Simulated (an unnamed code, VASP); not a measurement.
## Two plane-wave programs on Sc

```xyz
1
Lattice="0.0000 2.2024 2.2705 2.2024 0.0000 2.2705 2.2024 2.2024 0.0000" Properties=species:S:1:pos:R:3 pbc="T T T"
Sc    0.0000    0.0000    0.0000
```

Change from the starting cell: strain -0.030 along x and y, +0.000 along z, atoms carried along.

Alike in both runs: task single point; functional PBEsol; k mesh 18 × 18 × 18; occupations gaussian, width 0.15 eV; no spin polarisation.

|  | VASP | unnamed code |
| --- | --- | --- |
| version | VASP 6.6.1 | unnamed code |
| potentials or method | VASP PAW PBE potentials, release 64 (Sc_sv) | scalar-relativistic, plane waves, PAW |
| plane-wave cutoff (eV) | 520 | 420 |
| valence electrons in the cell | 11 | 11 |

The unnamed code gave:

```
gap on the k mesh at the Fermi level (eV)                     : none
pressure (GPa)                                                : 4.1
traceless stress, the component that is largest in VASP (GPa) : -0.67
```

Problem. What did VASP give for the same quantities?

Solution. gap on the k mesh at the Fermi level (eV): none; pressure (GPa): 4.2; traceless stress, the component that is largest in VASP (GPa): -0.67.

VASP's potentials were made for PBE, not for PBEsol. A gap of «none» marks a metal or a gap that the smearing closes.

Cost of the runs:

|  | VASP | unnamed code |
| --- | --- | --- |
| wall time | not given | 3.9 s |
| run on | 1 core | 1 thread |
| processor | Intel Xeon 6975P-C (Granite Rapids) | Arm Neoverse V2 |
| launch command | `mpirun -np 1 vasp_std > vasp.out` | `dft run input.yaml --threads 1 --pin off --max-ram 2560MiB --backend cpu --events-out ev --progress --plain --runs-dir out` |

Each run was timed once on a host shared with other jobs, which can slow it. A time includes anything else that the run computed. The unnamed code was a development build. These times show the scale of the cost.
